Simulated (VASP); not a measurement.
# NiSe2 in VASP: single point with PBE+D3(BJ)

Aim: the single point of NiSe2 with PBE+D3(BJ).

Everything below comes from runs of VASP 6.6.1. Logs are shortened: lines on timing, memory, paths and dates and some standing lists are left out, and cuts for length are marked.

## Step 1: The cell of the first run

The cell holds a slab with vacuum, 3 atoms: a = 3.393 Å, b = 3.393 Å, c = 32.000 Å, α = 90.00°, β = 90.00°, γ = 120.00°.

## Step 2: Single point, PBE+D3(BJ)

INCAR

```
SYSTEM = NiSe2
PREC = Accurate
ENCUT = 520
EDIFF = 1E-6
ISMEAR = 0
SIGMA = 0.1
LREAL = .FALSE.
LASPH = .TRUE.
NELM = 120
ALGO = Normal
ISIF = 2
LWAVE = .FALSE.
LCHARG = .FALSE.
LDIPOL = .TRUE.
IDIPOL = 3
DIPOL = 0.5 0.5 0.500
GGA = PE
IVDW = 12
NBANDS = 18
GGA_COMPAT = .FALSE.
NELMDL = -8
```

KPOINTS

```
Automatic mesh
0
G
  15 15 1
  0 0 0
```

POSCAR

```
NiSe2
1.0
    3.3934548072      0.0000000000      0.0000000000
   -1.6967274036      2.9388180696      0.0000000000
    0.0000000000      0.0000000000     32.0000000000
Ni Se
1 2
Direct
    0.0000000000      0.0000000000      0.5000000000
    0.3333333333      0.6666666667      0.5430352386
    0.3333333333      0.6666666667      0.4569647614
```

Potentials or basis: VASP PAW PBE potentials, release 64 (Ni, Se).

On the command line:

```console
$ cat potpaw_PBE.64/Ni/POTCAR potpaw_PBE.64/Se/POTCAR > POTCAR
$ mpirun -np 1 vasp_std > vasp.out
```

OUTCAR:

```text
SYSTEM = NiSe2
   PREC = Accurate
   ENCUT = 520
   EDIFF = 1E-6
   ISMEAR = 0
   LREAL = .FALSE.
   LASPH = .TRUE.
   NELM = 120
   ISIF = 2
   GGA = PE
   IVDW = 12
   NELMDL = -8
 IVDW          = 12

 ion  position               nearest neighbor table
   1  0.000  0.000  0.500-   2 2.39   3 2.39   2 2.39   3 2.39   2 2.39   3 2.39
   2  0.333  0.667  0.543-   1 2.39   1 2.39   1 2.39   3 2.75
   3  0.333  0.667  0.457-   1 2.39   1 2.39   1 2.39   2 2.75

  LATTYP: Found a hexagonal cell.
 ALAT       =     3.3934548072
 C/A-ratio  =     9.4299178324

  Lattice vectors:

 A1 = (   3.3934548072,   0.0000000000,   0.0000000000)
 A2 = (  -1.6967274036,   2.9388180696,   0.0000000000)
 A3 = (   0.0000000000,   0.0000000000,  32.0000000000)

Analysis of symmetry for initial positions (statically):
=====================================================================
 Subroutine PRICEL returns:
 Original cell was already a primitive cell.

 Routine SETGRP: Setting up the symmetry group for a
 hexagonal supercell.

 Subroutine GETGRP returns: Found 12 space group operations
 (whereof 12 operations were pure point group operations)
 out of a pool of 24 trial point group operations.

The static configuration has the point symmetry D_3h.

Analysis of symmetry for dynamics (positions and initial velocities):
=====================================================================
 Subroutine PRICEL returns:
 Original cell was already a primitive cell.

 Routine SETGRP: Setting up the symmetry group for a
 hexagonal supercell.

 Subroutine GETGRP returns: Found 12 space group operations
 (whereof 12 operations were pure point group operations)
 out of a pool of 24 trial point group operations.

The dynamic configuration has the point symmetry D_3h.

 Subroutine INISYM returns: Found 12 space group operations
 (whereof 12 operations are pure point group operations),
 and found     1 'primitive' translations

----------------------------------------------------------------------------------------

                                     Primitive cell

  volume of cell :     319.1279

  direct lattice vectors                    reciprocal lattice vectors
     3.393454807  0.000000000  0.000000000     0.294684932  0.170136425  0.000000000
    -1.696727404  2.938818070  0.000000000     0.000000000  0.340272850  0.000000000
     0.000000000  0.000000000 32.000000000     0.000000000  0.000000000  0.031250000

  length of vectors
     3.393454807  3.393454807 32.000000000     0.340272850  0.340272850  0.031250000

  position of ions in fractional coordinates (direct lattice)
     0.000000000  0.000000000  0.500000000
     0.333333333  0.666666667  0.543035239
     0.333333333  0.666666667  0.456964761

  ion indices of the primitive-cell ions
   primitive index   ion index
                 1           1
                 2           2
                 3           3

----------------------------------------------------------------------------------------

 KPOINTS: Automatic mesh

Automatic generation of k-mesh.
 Grid dimensions read from file:
 generate k-points for:   15   15    1

 Generating k-lattice:

  Cartesian coordinates                     Fractional coordinates (reciprocal lattice)
     0.019645662  0.011342428  0.000000000     0.066666667  0.000000000  0.000000000
     0.000000000  0.022684857  0.000000000     0.000000000  0.066666667  0.000000000
     0.000000000  0.000000000  0.031250000     0.000000000  0.000000000  1.000000000

  Length of vectors
     0.022684857  0.022684857  0.031250000

  Shift w.r.t. Gamma in fractional coordinates (k-lattice)
     0.000000000  0.000000000  0.000000000

 Subroutine IBZKPT returns following result:
 ===========================================

 Found     27 irreducible k-points:

 Following reciprocal coordinates:
            Coordinates               Weight
  0.000000  0.000000  0.000000      1.000000
  0.066667 -0.000000  0.000000      6.000000
  0.133333 -0.000000  0.000000      6.000000
  0.200000  0.000000  0.000000      6.000000
  0.266667 -0.000000  0.000000      6.000000
  0.333333  0.000000  0.000000      6.000000
[... 16 lines left out ...]
  0.333333  0.200000  0.000000     12.000000
  0.400000  0.200000  0.000000      6.000000
 [... further k-points ...]
   k-points           NKPTS =     27   k-points in BZ     NKDIM =     27   number of bands    NBANDS=     18
   number of dos      NEDOS =    301   number of ions     NIONS =      3
   total plane-waves  NPLWV = 188160
   dimension x,y,z NGX =    28 NGY =   28 NGZ =  240
   dimension x,y,z NGXF=    56 NGYF=   56 NGZF=  480
   ions per type =               1   2
   NGX,Y,Z   is equivalent  to a cutoff of  13.72, 13.72, 12.47 a.u.
   NGXF,Y,Z  is equivalent  to a cutoff of  27.43, 27.43, 24.94 a.u.
 SYSTEM =  NiSe2
   PREC   = accura    normal or accurate (medium, high low for compatibility)
   ISTART =      0    job   : 0-new  1-cont  2-samecut
   ICHARG =      2    charge: 1-file 2-atom 10-const
   ISPIN  =      1    spin polarized calculation?
   LNONCOLLINEAR =      F non collinear calculations
   LSORBIT =      F    spin-orbit coupling
   LASPH  =      T    aspherical Exc in radial PAW
   ENCUT  =  520.0 eV  38.22 Ry    6.18 a.u.   6.31  6.31 59.50*2*pi/ulx,y,z
   NELM   =    120;   NELMIN=  2; NELMDL= -8     # of ELM steps
   EDIFF  = 0.1E-05   stopping-criterion for ELM
   LREAL  =      F    real-space projection
   EDIFFG = 0.1E-04   stopping-criterion for IOM
   NSW    =      0    number of steps for IOM
   IBRION =     -1    ionic relax: 0-MD 1-quasi-New 2-CG
   NFREE  =      0    steps in history (QN), initial steepest desc. (CG)
   ISIF   =      2    stress and relaxation
   ISYM   =      2    0-nonsym 1-usesym 2-fastsym
   POTIM  = 0.5000    time-step for ionic-motion
   TEBEG  =    0.0;   TEEND  =   0.0 temperature during run
   PSTRESS=    0.0 pullay stress
   NELECT =      22.0000    total number of electrons
   NUPDOWN=      -1.0000    fix difference up-down
   EMIN   =  10.00;   EMAX   =-10.00  energy-range for DOS
   EFERMI =   0.00;   METHOD = LEGACY
   ISMEAR =     0;   SIGMA  =   0.10  broadening in eV -4-tet -1-fermi 0-gaus
   EFERMI_NEDOS =   21; number of points for ismear=-14 and -15
   IALGO  =     38    algorithm
   IMIX   =      4    mixing-type and parameters
     AMIX     =   0.40;   BMIX     =  1.00
     AMIX_MAG =   1.60;   BMIX_MAG =  1.00
  volume/ion in A,a.u.               =     106.38       717.86
  Fermi-wavevector in a.u.,A,eV,Ry     =   0.671265  1.268507  6.130744  0.450597
  Thomas-Fermi vector in A             =   1.747032
   LORBIT       =      0    0 simple, 1 ext, 2 COOP (PROOUT), +10 PAW based schemes
   GGA     = PE    functional components
   LHFCALC =     F    Hartree Fock is set to
   AEXX    =    0.0000 exact exchange contribution
   IVDW    =    12    specifies the selected vdW correction
   LEPSILON=     F    determine dielectric tensor
   LRPA    =     F    only Hartree local field effects (RPA)
 non-spin polarized calculation
 Gauss-broadening in eV      SIGMA  =   0.10
  energy-cutoff  :      520.00
  volume of cell :      319.13
 maximum number of plane-waves:      8623
 NGX is ok and might be reduce to    28
   NGX = 13   NGY = 13   NGZ =119

 dipolmoment           0.000000      0.000000      0.000000 electrons x Angstroem

 number of electron      21.9999983 magnetization

 dipolmoment           0.000000      0.000000     -0.000000 electrons x Angstroem

 Free energy of the ion-electron system (eV)
  ---------------------------------------------------
  ext. energy  EPLUGINS =         0.00000000
  ---------------------------------------------------
  free energy    TOTEN  =       -12.69906347 eV

  energy without entropy =      -12.68223212  energy(sigma->0) =      -12.69064780

 E-fermi :  -2.8241     XC(G=0):  -2.2529

 val. band max:       -2.8301870784   @ k =   0.1333  -0.0000   0.0000
 cond. band min:      -2.7721109460   @ k =   0.4000   0.2000   0.0000
 fundamental gap:      0.0580761324
 Fermi energy:        -2.8240749959

 k-point     1 :       0.0000    0.0000    0.0000
  band No.  band energies     occupation
      1     -18.2713      2.00000
      2     -16.4328      2.00000
      3      -8.7934      2.00000
      4      -6.2193      2.00000
      5      -6.2193      2.00000
      6      -5.7304      2.00000
[... 10 lines left out ...]
     17       2.0463      0.00000
     18       2.1506      0.00000

 k-point     2 :       0.0667   -0.0000    0.0000
  band No.  band energies     occupation
      1     -18.2225      2.00000
      2     -16.3920      2.00000
      3      -8.7435      2.00000
      4      -6.3226      2.00000
      5      -6.1979      2.00000
      6      -5.7928      2.00000
[... 10 lines left out ...]
     17       2.2297      0.00000
     18       2.2962      0.00000

 k-point     3 :       0.1333   -0.0000    0.0000
  band No.  band energies     occupation
      1     -18.0799      2.00000
      2     -16.2732      2.00000
      3      -8.5989      2.00000
      4      -6.6370      2.00000
      5      -6.1345      2.00000
      6      -5.9647      2.00000
[... 10 lines left out ...]
     17       2.4614      0.00000
     18       2.6849      0.00000

 k-point     4 :       0.2000    0.0000    0.0000
  band No.  band energies     occupation
      1     -17.8558      2.00000
      2     -16.0873      2.00000
      3      -8.3790      2.00000
      4      -7.1526      2.00000
      5      -6.2375      2.00000
      6      -6.0328      2.00000
[... 375 lines left out ...]
      4      -7.4595      2.00000
      5      -7.4020      2.00000
      6      -6.5649      2.00000
[... 10 lines left out ...]
     17       4.1047      0.00000
     18       4.7126      0.00000

 k-point    23 :       0.3333    0.2000    0.0000
  band No.  band energies     occupation
      1     -16.7713      2.00000
      2     -15.2025      2.00000
      3      -8.9429      2.00000
      4      -7.6497      2.00000
      5      -7.3443      2.00000
      6      -6.7812      2.00000
[... 10 lines left out ...]
     17       4.7394      0.00000
     18       5.4020      0.00000

 k-point    24 :       0.4000    0.2000    0.0000
  band No.  band energies     occupation
      1     -16.7033      2.00000
      2     -15.1481      2.00000
      3      -9.0300      2.00000
      4      -7.7407      2.00000
      5      -7.3245      2.00000
      6      -6.8394      2.00000
[... 10 lines left out ...]
     17       4.9462      0.00000
     18       5.8258      0.00000

 [... further k-points ...]

------------------------ aborting loop because EDIFF is reached ----------------------------------------

 vacuum level on the upper side and lower side of the slab       (xc-potential included)        -0.082        -0.082

 Edisp (eV)   -0.82434

 E8    (eV) :    -0.3674

  FORCE on cell =-STRESS in cart. coord.  units (eV):
  Direction    XX          YY          ZZ          XY          YZ          ZX
  --------------------------------------------------------------------------------------
  -------------------------------------------------------------------------------------
  Total       0.05418     0.05418     0.02073     0.00000     0.00000     0.00000
  in kB       0.27198     0.27198     0.10408     0.00000     0.00000     0.00000
  external pressure =        0.22 kB  Pullay stress =        0.00 kB

 VOLUME and BASIS-vectors are now :
 -----------------------------------------------------------------------------
  energy-cutoff  :      520.00
  volume of cell :      319.13
      direct lattice vectors                 reciprocal lattice vectors
     3.393454807  0.000000000  0.000000000     0.294684932  0.170136425  0.000000000
    -1.696727404  2.938818070  0.000000000     0.000000000  0.340272850  0.000000000
     0.000000000  0.000000000 32.000000000     0.000000000  0.000000000  0.031250000

 POSITION                                       TOTAL-FORCE (eV/Angst)
 -----------------------------------------------------------------------------------
      0.00000      0.00000     16.00000         0.000000     -0.000000     -0.000000
     -0.00000      1.95921     17.37713        -0.000000      0.000000      0.008398
     -0.00000      1.95921     14.62287        -0.000000     -0.000000     -0.008398
 -----------------------------------------------------------------------------------
    total drift:                                0.000000     -0.000000     -0.000000

  FREE ENERGIE OF THE ION-ELECTRON SYSTEM (eV)
  ---------------------------------------------------
  free  energy   TOTEN  =       -13.5234055239 eV

  energy  without entropy=      -13.5065741813  energy(sigma->0) =      -13.51498985

 vacuum level on the upper side and lower side of the slab         1.778         1.778
```

It took 6.2 min on 1 thread of Intel Xeon 8481C, shared host; peak memory 0.55 GiB.

What came out:

- Free energy: -13.5234 eV
- Largest force: 0.008 eV/Å
- Band gap on the k mesh: zero (bands 11 and 12 overlap by 1.20 eV)
- Dispersion energy per atom: -0.275 eV

Forces on the atoms (eV/Å):
```
Ni   0.000  0.000  0.000
Se   0.000  0.000  0.008
Se   0.000  0.000 -0.008
```

Levels at points of the mesh, in eV from the Fermi level:
| k point | band 8 | band 9 | band 10 | band 11 | band 12 | band 13 | band 14 | band 15 |
| --- | --- | --- | --- | --- | --- | --- | --- | --- |
| (0.00, 0.00, 0.00) | -1.93 | -1.32 | 0.95 | 0.95 | 1.23 | 1.23 | 3.83 | 4.30 |

Caveat: the run has no spin polarisation.

The gap in the log of VASP goes by the Fermi energy; the results here count the filled bands.